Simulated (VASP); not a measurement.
# TaN in VASP: further runs

The runs below take TaN through single point, with PBEsol.

Program: VASP 6.6.1. These are calculated values, not measurements. Logs are shortened: lines on timing, memory, paths and dates and some standing lists are left out, and cuts for length are marked.

## Step 1: The cell of the first run

It takes space group Fm-3m (No. 225, cubic). The conventional cell has a = 4.441 Å, b = 4.441 Å, c = 4.441 Å, α = 90.00°, β = 90.00°, γ = 90.00°. Ta (site symmetry m-3m) has 6 N at 2.22 Å within 2.9 Å. Within 2.9 Å of N (site symmetry m-3m) lie 6 Ta at 2.22 Å.

## Step 2: Single point, PBEsol (equal strain along all axes, cell held: +1.5 %)

Contents of INCAR:

```
PREC     = Accurate       # precision mode
ENCUT    = 520            # plane-wave cutoff, eV
EDIFF    = 1E-6           # SCF threshold, eV
ISMEAR   = 0              # smearing method
SIGMA    = 0.1            # smearing width, eV
LREAL    = False          # projectors in reciprocal space
LASPH    = True           # aspherical terms in the spheres
NELM     = 80             # most SCF steps
ALGO     = Normal         # electronic algorithm
ISIF     = 2              # what is computed and relaxed
LWAVE    = False          # write WAVECAR
LCHARG   = False          # write CHGCAR
GGA      = PS             # functional
NBANDS   = 24             # bands
```

Contents of KPOINTS:

```
Automatic mesh
0
Gamma
  16 16 12
```

Contents of POSCAR:

```
TaN
1.0
    2.2206623719      2.2206623719      0.0000000000
   -2.2206623719      2.2206623719      0.0000000000
    0.0000000000      0.0000000000      4.4413247438
Ta N
2 2
Direct
    0.5000000000      0.5000000000      0.0000000000
    0.0000000000      0.0000000000      0.5000000000
    0.0000000000      0.0000000000      0.0000000000
    0.5000000000      0.5000000000      0.5000000000
```

Potentials or basis: VASP PAW PBE potentials, release 64 (Ta_pv, N).

On the command line:

```
> cat potpaw_PBE.64/Ta_pv/POTCAR potpaw_PBE.64/N/POTCAR > POTCAR
> mpirun -np 1 vasp_std > vasp.out
```

OUTCAR:

```text
PREC = Accurate
   ENCUT = 520
   EDIFF = 1E-6
   ISMEAR = 0
   LREAL = False
   LASPH = True
   NELM = 80
   ISIF = 2
   GGA = PS

 ion  position               nearest neighbor table
   1  0.500  0.500  0.000-   3 2.22   4 2.22   4 2.22   3 2.22   3 2.22   3 2.22   2 3.14   2 3.14
                             2 3.14   2 3.14   2 3.14   2 3.14   2 3.14   2 3.14
   2  0.000  0.000  0.500-   3 2.22   4 2.22   3 2.22   4 2.22   4 2.22   4 2.22   1 3.14   1 3.14
                             1 3.14   1 3.14   1 3.14   1 3.14   1 3.14   1 3.14
   3  0.000  0.000  0.000-   1 2.22   2 2.22   2 2.22   1 2.22   1 2.22   1 2.22
   4  0.500  0.500  0.500-   1 2.22   2 2.22   1 2.22   2 2.22   2 2.22   2 2.22

  LATTYP: Found a simple tetragonal cell.
 ALAT       =     3.1404908438
 C/A-ratio  =     1.4142135624

  Lattice vectors:

 A1 = (   2.2206623719,   2.2206623719,   0.0000000000)
 A2 = (  -2.2206623719,   2.2206623719,   0.0000000000)
 A3 = (   0.0000000000,   0.0000000000,   4.4413247438)

Analysis of symmetry for initial positions (statically):
=====================================================================
 Subroutine PRICEL returns following result:

  LATTYP: Found a face centered cubic cell.
 ALAT       =     4.4413247438

  Lattice vectors:

 A1 = (   0.0000000000,  -2.2206623719,  -2.2206623719)
 A2 = (   2.2206623719,   0.0000000000,  -2.2206623719)
 A3 = (   2.2206623719,  -2.2206623719,  -0.0000000000)

   2 primitive cells build up your supercell.

 Routine SETGRP: Setting up the symmetry group for a
 simple tetragonal supercell.

 Subroutine GETGRP returns: Found 16 space group operations
 (whereof 16 operations were pure point group operations)
 out of a pool of 16 trial point group operations.

The static configuration has the point symmetry D_4h.

Analysis of symmetry for dynamics (positions and initial velocities):
=====================================================================
 Subroutine PRICEL returns following result:

  LATTYP: Found a face centered cubic cell.
 ALAT       =     4.4413247438

  Lattice vectors:

 A1 = (   0.0000000000,  -2.2206623719,  -2.2206623719)
 A2 = (   2.2206623719,   0.0000000000,  -2.2206623719)
 A3 = (   2.2206623719,  -2.2206623719,  -0.0000000000)

   2 primitive cells build up your supercell.

 Routine SETGRP: Setting up the symmetry group for a
 simple tetragonal supercell.

 Subroutine GETGRP returns: Found 16 space group operations
 (whereof 16 operations were pure point group operations)
 out of a pool of 16 trial point group operations.

The dynamic configuration has the point symmetry D_4h.

 Subroutine INISYM returns: Found 16 space group operations
 (whereof 16 operations are pure point group operations),
 and found     2 'primitive' translations

----------------------------------------------------------------------------------------

                                     Primitive cell

  volume of cell :      21.9017

  direct lattice vectors                    reciprocal lattice vectors
     0.000000000 -2.220662372 -2.220662372    -0.225158046 -0.225158046 -0.225158046
     2.220662372  0.000000000 -2.220662372     0.225158046  0.225158046 -0.225158046
     2.220662372 -2.220662372 -0.000000000     0.225158046 -0.225158046  0.225158046

  length of vectors
     3.140490844  3.140490844  3.140490844     0.389985175  0.389985175  0.389985175

  position of ions in fractional coordinates (direct lattice)
     0.500000000  0.500000000  0.500000000
     0.000000000  0.000000000  1.000000000

  ion indices of the primitive-cell ions
   primitive index   ion index
                 1           1
                 2           4

----------------------------------------------------------------------------------------

 KPOINTS: Automatic mesh

Automatic generation of k-mesh.
 Grid dimensions read from file:
 generate k-points for:   16   16   12

 Generating k-lattice:

  Cartesian coordinates                     Fractional coordinates (reciprocal lattice)
     0.014072378  0.014072378  0.000000000     0.062500000  0.000000000  0.000000000
    -0.014072378  0.014072378  0.000000000     0.000000000  0.062500000  0.000000000
     0.000000000  0.000000000  0.018763170     0.000000000  0.000000000  0.083333333

  Length of vectors
     0.019901348  0.019901348  0.018763170

  Shift w.r.t. Gamma in fractional coordinates (k-lattice)
     0.000000000  0.000000000  0.000000000

 Subroutine IBZKPT returns following result:
 ===========================================

 Found    315 irreducible k-points:

 Following reciprocal coordinates:
            Coordinates               Weight
  0.000000  0.000000  0.000000      1.000000
  0.062500  0.000000  0.000000      4.000000
  0.125000  0.000000  0.000000      4.000000
  0.187500  0.000000  0.000000      4.000000
  0.250000  0.000000  0.000000      4.000000
  0.312500  0.000000  0.000000      4.000000
[... 16 lines left out ...]
  0.437500  0.125000  0.000000      8.000000
  0.500000  0.125000  0.000000      4.000000
 [... further k-points ...]
   k-points           NKPTS =    315   k-points in BZ     NKDIM =    315   number of bands    NBANDS=     24
   number of dos      NEDOS =    301   number of ions     NIONS =      4
   total plane-waves  NPLWV =  20736
   dimension x,y,z NGX =    24 NGY =   24 NGZ =   36
   dimension x,y,z NGXF=    48 NGYF=   48 NGZF=   72
   ions per type =               2   2
   NGX,Y,Z   is equivalent  to a cutoff of  12.70, 12.70, 13.48 a.u.
   NGXF,Y,Z  is equivalent  to a cutoff of  25.41, 25.41, 26.95 a.u.
 SYSTEM =  unknown system
   PREC   = accura    normal or accurate (medium, high low for compatibility)
   ISTART =      0    job   : 0-new  1-cont  2-samecut
   ICHARG =      2    charge: 1-file 2-atom 10-const
   ISPIN  =      1    spin polarized calculation?
   LNONCOLLINEAR =      F non collinear calculations
   LSORBIT =      F    spin-orbit coupling
   LASPH  =      T    aspherical Exc in radial PAW
   ENCUT  =  520.0 eV  38.22 Ry    6.18 a.u.   5.84  5.84  8.26*2*pi/ulx,y,z
   NELM   =     80;   NELMIN=  2; NELMDL= -5     # of ELM steps
   EDIFF  = 0.1E-05   stopping-criterion for ELM
   LREAL  =      F    real-space projection
   EDIFFG = 0.1E-04   stopping-criterion for IOM
   NSW    =      0    number of steps for IOM
   IBRION =     -1    ionic relax: 0-MD 1-quasi-New 2-CG
   NFREE  =      0    steps in history (QN), initial steepest desc. (CG)
   ISIF   =      2    stress and relaxation
   ISYM   =      2    0-nonsym 1-usesym 2-fastsym
   POTIM  = 0.5000    time-step for ionic-motion
   TEBEG  =    0.0;   TEEND  =   0.0 temperature during run
   PSTRESS=    0.0 pullay stress
   NELECT =      32.0000    total number of electrons
   NUPDOWN=      -1.0000    fix difference up-down
   EMIN   =  10.00;   EMAX   =-10.00  energy-range for DOS
   EFERMI =   0.00;   METHOD = LEGACY
   ISMEAR =     0;   SIGMA  =   0.10  broadening in eV -4-tet -1-fermi 0-gaus
   EFERMI_NEDOS =   21; number of points for ismear=-14 and -15
   IALGO  =     38    algorithm
   IMIX   =      4    mixing-type and parameters
     AMIX     =   0.40;   BMIX     =  1.00
     AMIX_MAG =   1.60;   BMIX_MAG =  1.00
  volume/ion in A,a.u.               =      10.95        73.90
  Fermi-wavevector in a.u.,A,eV,Ry     =   1.474424  2.786257 29.578047  2.173925
  Thomas-Fermi vector in A             =   2.589197
   LORBIT       =      0    0 simple, 1 ext, 2 COOP (PROOUT), +10 PAW based schemes
   GGA     = PS    functional components
   LHFCALC =     F    Hartree Fock is set to
   AEXX    =    0.0000 exact exchange contribution
   IVDW    =     0    specifies the selected vdW correction
   LEPSILON=     F    determine dielectric tensor
   LRPA    =     F    only Hartree local field effects (RPA)
 non-spin polarized calculation
 Gauss-broadening in eV      SIGMA  =   0.10
  energy-cutoff  :      520.00
  volume of cell :       43.80
 maximum number of plane-waves:      1208
 NGX is ok and might be reduce to    24

 number of electron      31.9999998 magnetization

 Free energy of the ion-electron system (eV)
  ---------------------------------------------------
  ext. energy  EPLUGINS =         0.00000000
  ---------------------------------------------------
  free energy    TOTEN  =       -46.34728277 eV

  energy without entropy =      -46.33707839  energy(sigma->0) =      -46.34218058

 E-fermi :   9.0314     XC(G=0): -13.4271

 val. band max:        9.0286015186   @ k =   0.3125   0.1250   0.5000
 cond. band min:       9.0314511941   @ k =   0.3750   0.1250   0.0000
 fundamental gap:      0.0028496755
 Fermi energy:         9.0313907656

 k-point     1 :       0.0000    0.0000    0.0000
  band No.  band energies     occupation
      1     -27.3756      2.00000
      2     -26.9771      2.00000
      3     -26.9771      2.00000
      4     -26.7202      2.00000
      5     -26.7197      2.00000
      6     -26.7197      2.00000
[... 16 lines left out ...]
     23      12.4396      0.00000
     24      12.4396      0.00000

 k-point     2 :       0.0625    0.0000    0.0000
  band No.  band energies     occupation
      1     -27.3682      2.00000
      2     -26.9908      2.00000
      3     -26.9727      2.00000
      4     -26.7392      2.00000
      5     -26.7252      2.00000
      6     -26.7202      2.00000
[... 16 lines left out ...]
     23      12.3594      0.00000
     24      12.3765      0.00000

 k-point     3 :       0.1250    0.0000    0.0000
  band No.  band energies     occupation
      1     -27.3463      2.00000
      2     -27.0296      2.00000
      3     -26.9600      2.00000
      4     -26.7947      2.00000
      5     -26.7402      2.00000
      6     -26.7218      2.00000
[... 16 lines left out ...]
     23      12.1371      0.00000
     24      12.1906      0.00000

 k-point     4 :       0.1875    0.0000    0.0000
  band No.  band energies     occupation
      1     -27.3111      2.00000
      2     -27.0860      2.00000
      3     -26.9399      2.00000
      4     -26.8775      2.00000
      5     -26.7651      2.00000
      6     -26.7253      2.00000
[... 16 lines left out ...]
     23      12.0474      0.00000
     24      12.8267      0.00000

 k-point     5 :       0.2500    0.0000    0.0000
  band No.  band energies     occupation
      1     -27.2644      2.00000
      2     -27.1500      2.00000
      3     -26.9754      2.00000
      4     -26.9142      2.00000
      5     -26.7996      2.00000
      6     -26.7313      2.00000
[... 16 lines left out ...]
     23      12.9939      0.00000
     24      13.3603      0.00000

 k-point     6 :       0.3125    0.0000    0.0000
  band No.  band energies     occupation
      1     -27.2099      2.00000
      2     -27.2087      2.00000
      3     -27.0748      2.00000
      4     -26.8849      2.00000
      5     -26.8431      2.00000
      6     -26.7409      2.00000
[... 16 lines left out ...]
     23      13.8226      0.00000
     24      13.8591      0.00000
[... 379 lines left out ...]
 k-point    21 :       0.3125    0.1250    0.0000
  band No.  band energies     occupation
      1     -27.2056      2.00000
      2     -27.1897      2.00000
      3     -27.0872      2.00000
      4     -26.9257      2.00000
      5     -26.8516      2.00000
      6     -26.7869      2.00000
[... 16 lines left out ...]
     23      12.9717      0.00000
     24      14.2112      0.00000

 k-point    22 :       0.3750    0.1250    0.0000
  band No.  band energies     occupation
      1     -27.2517      2.00000
      2     -27.1710      2.00000
      3     -27.1318      2.00000
      4     -26.8987      2.00000
      5     -26.8954      2.00000
      6     -26.7998      2.00000
[... 16 lines left out ...]
     23      13.1942      0.00000
     24      14.9939      0.00000

 k-point    23 :       0.4375    0.1250    0.0000
  band No.  band energies     occupation
      1     -27.2748      2.00000
      2     -27.2340      2.00000
      3     -27.0712      2.00000
      4     -26.9522      2.00000
      5     -26.8660      2.00000
      6     -26.8173      2.00000
[... 16 lines left out ...]
     23      14.1012      0.00000
     24      15.4062      0.00000

 k-point    24 :       0.5000    0.1250    0.0000
  band No.  band energies     occupation
      1     -27.2695      2.00000
      2     -27.2695      2.00000
      3     -27.0105      2.00000
      4     -27.0105      2.00000
      5     -26.8395      2.00000
      6     -26.8395      2.00000
[... 16 lines left out ...]
     23      14.9855      0.00000
     24      14.9855      0.00000

 [... further k-points ...]
[... 5 lines left out ...]
  --------------------------------------------------------------------------------------
  -------------------------------------------------------------------------------------
  Total       -3.7465646     -3.7465646     -3.7136473      0.0000000     -0.0000000     -0.0000000
  in kB     -137.0364851   -137.0364851   -135.8324852      0.0000000     -0.0000000     -0.0000000
  external PRESSURE =    -136.6351518 kB  Pullay stress =       0.0000000 kB

 VOLUME and BASIS-vectors are now :
 -----------------------------------------------------------------------------
  energy-cutoff  :      520.00
  volume of cell :       43.80
      direct lattice vectors                 reciprocal lattice vectors
     2.220662372  2.220662372  0.000000000     0.225158046  0.225158046  0.000000000
    -2.220662372  2.220662372  0.000000000    -0.225158046  0.225158046  0.000000000
     0.000000000  0.000000000  4.441324744     0.000000000  0.000000000  0.225158046

 POSITION                                       TOTAL-FORCE (eV/Angst)
 -----------------------------------------------------------------------------------
      0.00000      2.22066      0.00000        -0.000000      0.000000     -0.000000
      0.00000      0.00000      2.22066         0.000000     -0.000000      0.000000
      0.00000      0.00000      0.00000         0.000000     -0.000000      0.000000
      0.00000      2.22066      2.22066         0.000000      0.000000      0.000000
 -----------------------------------------------------------------------------------
    total drift:                                0.000000     -0.000000     -0.000000

  FREE ENERGIE OF THE ION-ELECTRON SYSTEM (eV)
  ---------------------------------------------------
  free  energy   TOTEN  =       -46.3472827709 eV

  energy  without entropy=      -46.3370783893  energy(sigma->0) =      -46.34218058
```

It took 2.5 min on 1 thread of Intel Xeon Platinum 8559C (Emerald Rapids), shared host; peak memory 0.37 GiB.

What came out:

```
Free energy            : -46.3473 eV
Pressure               : -13.7 GPa
Band gap on the k mesh : zero (bands 16 and 17 overlap by 3.86 eV)
```

Caveat: the cell differs from its parent crystal (equal strain along all axes, cell held: +1.5 %); the cell stands under tension; the PAW data sets were made with another functional, which shifts forces and pressure a little; spin-orbit coupling is left out, which moves the levels of the heavy elements.

## Step 3: Single point, PBEsol (biaxial strain in the a-b plane: -1.5 %, then relaxed in part)

Contents of INCAR:

```
SYSTEM = TaN
PREC = Accurate ; ENCUT = 520
EDIFF = 1E-6 ; ISMEAR = 0
SIGMA = 0.1 ; LREAL = .FALSE.
LASPH = .TRUE. ; NELM = 80
ALGO = Normal ; ISIF = 2
LWAVE = .FALSE. ; LCHARG = .FALSE.
GGA = PS ; NBANDS = 24
```

Contents of KPOINTS:

```
regular mesh
0
G
  16 16 12
  0 0 0
```

Contents of POSCAR:

```
TaN
1.0
    2.1550270346      2.1550270346      0.0000000000
   -2.1550270346      2.1550270346      0.0000000000
    0.0000000000      0.0000000000      4.4063537913
Ta N
2 2
Direct
    0.5000000000      0.5000000000      0.0000000000
    0.0000000000      0.0000000000      0.5000000000
    0.0000000000      0.0000000000      0.0000000000
    0.5000000000      0.5000000000      0.5000000000
```

Potentials or basis: VASP PAW PBE potentials, release 64 (Ta_pv, N).

On the command line:

```
> cat potpaw_PBE.64/Ta_pv/POTCAR potpaw_PBE.64/N/POTCAR > POTCAR
> mpirun -np 1 vasp_std > vasp.out
```

Wall time 86 s (1 thread of Intel Xeon 6975P-C (Granite Rapids), shared host); peak memory 0.36 GiB.

Results (log left out):

```
Free energy            : -46.3661 eV
Pressure               : 10.3 GPa
Band gap on the k mesh : zero (bands 16 and 17 overlap by 4.09 eV)
```

Stress tensor (GPa, compression positive):
```
14.90  0.00  0.00
 0.00 14.90  0.00
 0.00  0.00  1.07
```

Levels at points of the mesh, in eV from the Fermi level:
| k point | band 13 | band 14 | band 15 | band 16 | band 17 | band 18 | band 19 | band 20 |
| --- | --- | --- | --- | --- | --- | --- | --- | --- |
| (0.00, 0.00, 0.00) | -3.97 | -3.86 | -3.86 | -2.42 | -2.14 | -2.14 | -0.21 | 0.20 |
| (0.50, 0.00, 0.00) | -6.98 | -6.98 | 0.52 | 0.52 | 0.80 | 0.80 | 1.86 | 1.86 |
| (0.50, 0.50, 0.00) | -4.79 | -4.79 | -4.68 | -4.68 | 2.20 | 2.20 | 3.63 | 3.63 |
| (0.00, 0.00, 0.50) | -4.88 | -4.88 | -4.39 | -4.39 | 1.11 | 1.11 | 1.62 | 1.62 |
| (0.50, 0.00, 0.50) | -7.86 | -7.86 | 1.95 | 1.95 | 2.07 | 2.07 | 2.20 | 2.20 |
| (0.50, 0.50, 0.50) | -6.82 | -6.82 | -0.42 | -0.42 | -0.42 | -0.42 | 3.96 | 3.96 |

Caveat: the cell differs from its parent crystal (biaxial strain in the a-b plane: -1.5 %, then relaxed in part); the stress differs along the axes, from 1 to 15 GPa; the PAW data sets were made with another functional, which shifts forces and pressure a little; spin-orbit coupling is left out, which moves the levels of the heavy elements.

## Step 4: Single point, PBEsol (biaxial strain in the a-b plane: -1.5 %)

Contents of INCAR:

```
SYSTEM = TaN
  PREC = Accurate
  ENCUT = 520
  EDIFF = 1E-6
  ISMEAR = 0
  SIGMA = 0.1
  LREAL = .FALSE.
  LASPH = .TRUE.
  NELM = 80
  ALGO = Normal
  ISIF = 2
  LWAVE = .FALSE.
  LCHARG = .FALSE.
  GGA = PS
  NBANDS = 24
```

Contents of KPOINTS:

```
Automatic mesh
0
G
  16 16 12
  0 0 0
```

POSCAR, as its differences from that of step 3:

```diff
@@ -4,3 +4,3 @@
    -2.1550270346      2.1550270346      0.0000000000
-    0.0000000000      0.0000000000      4.4063537913
+    0.0000000000      0.0000000000      4.4150706151
 Ta N
```

On the command line:

```
> cat potpaw_PBE.64/Ta_pv/POTCAR potpaw_PBE.64/N/POTCAR > POTCAR
> mpirun -np 1 vasp_std > vasp.out
```

Run time: 90 s. Hardware: 1 thread of Intel Xeon 6975P-C (Granite Rapids), shared host; peak memory 0.35 GiB.

It converged, with:

```
Free energy            : -46.3663 eV
Pressure               : 9.6 GPa
Band gap on the k mesh : zero (bands 16 and 17 overlap by 4.06 eV)
```

Stress tensor (GPa, compression positive):
```
14.54  0.00  0.00
 0.00 14.54  0.00
 0.00  0.00 -0.34
```

Levels at points of the mesh, in eV from the Fermi level:
```csv
k point,band 13,band 14,band 15,band 16,band 17,band 18,band 19,band 20
"(0.00, 0.00, 0.00)",-3.98,-3.86,-3.86,-2.43,-2.12,-2.12,-0.24,0.21
"(0.50, 0.00, 0.00)",-6.98,-6.98,0.53,0.53,0.81,0.81,1.85,1.85
"(0.50, 0.50, 0.00)",-4.79,-4.79,-4.68,-4.68,2.18,2.18,3.60,3.60
"(0.00, 0.00, 0.50)",-4.86,-4.86,-4.38,-4.38,1.12,1.12,1.61,1.61
"(0.50, 0.00, 0.50)",-7.85,-7.85,1.94,1.94,2.07,2.07,2.20,2.20
"(0.50, 0.50, 0.50)",-6.80,-6.80,-0.44,-0.44,-0.44,-0.44,3.96,3.96
```

Caveat: the cell differs from its parent crystal (biaxial strain in the a-b plane: -1.5 %); the stress differs along the axes, from -0 to 15 GPa; the PAW data sets were made with another functional, which shifts forces and pressure a little; spin-orbit coupling is left out, which moves the levels of the heavy elements.

(Part 1 of 2 ends here.)
